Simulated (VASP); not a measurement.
Here is a VASP 6.6.1 calculation.

File POSCAR:

```
BeCdO2
1.0
    3.0502977081      0.0000000000      0.0000000000
   -1.5251488541      2.6416353043      0.0000000000
    0.0000000000      0.0000000000      5.4421438912
Be Cd O
1 1 2
Direct
    0.3333333333      0.6666666667      0.0146124928
    0.6666666667      0.3333333333      0.5216999833
    0.3333333333      0.6666666667      0.2986104438
    0.6666666667      0.3333333333      0.9150770801
```

The input INCAR.step1:

```
SYSTEM = BeCdO2
ALGO = Normal ; EDIFF = 1E-5
ENCUT = 660 ; GGA = PE
GGA_COMPAT = .False. ; ISMEAR = 0
LASPH = .True. ; LCHARG = .False.
LREAL = .False. ; LWAVE = .True.
NBANDS = 21 ; NELM = 120
PREC = Accurate ; SIGMA = 0.01
```

File INCAR.step2:

```
SYSTEM = BeCdO2
ALGO = Normal ; EDIFF = 1E-6
ENCUT = 660 ; GGA_COMPAT = .False.
ISIF = 2 ; ISMEAR = 0
ISTART = 1 ; LASPH = .True.
LCHARG = .True. ; LELF = .True.
LMIXTAU = .True. ; LREAL = .False.
LVHAR = .True. ; LWAVE = .False.
METAGGA = R2SCAN ; NBANDS = 21
NELM = 120 ; PREC = Accurate
SIGMA = 0.01
```

KPOINTS

```
k-points
0
Gamma
  9 9 4
  0 0 0
```

Potentials or basis: VASP PAW PBE potentials, release 64 (Be, Cd, O).

Run with:

```console
$ cat potpaw_PBE.64/Be/POTCAR potpaw_PBE.64/Cd/POTCAR potpaw_PBE.64/O/POTCAR > POTCAR
$ cp INCAR.step1 INCAR
$ mpirun -np 1 vasp_std > vasp.out
$ cp INCAR.step2 INCAR
$ mpirun -np 1 vasp_std > vasp.out
```

(1) What does it give for the band gap on the k mesh?

(2) What does it give for the largest force?

(3) What does it give for the pressure?

Answers

(1) 1.25 eV.

(2) 0.265 eV/Å.

(3) 1.4 GPa.

Caveat: the PAW data sets were made with another functional, which shifts forces and pressure a little.

Run time: the r2SCAN single point behind this (4 atoms in its input) took 2.9 min (wall time) on one MPI rank of Intel Xeon 8481C. The host was shared with other jobs.
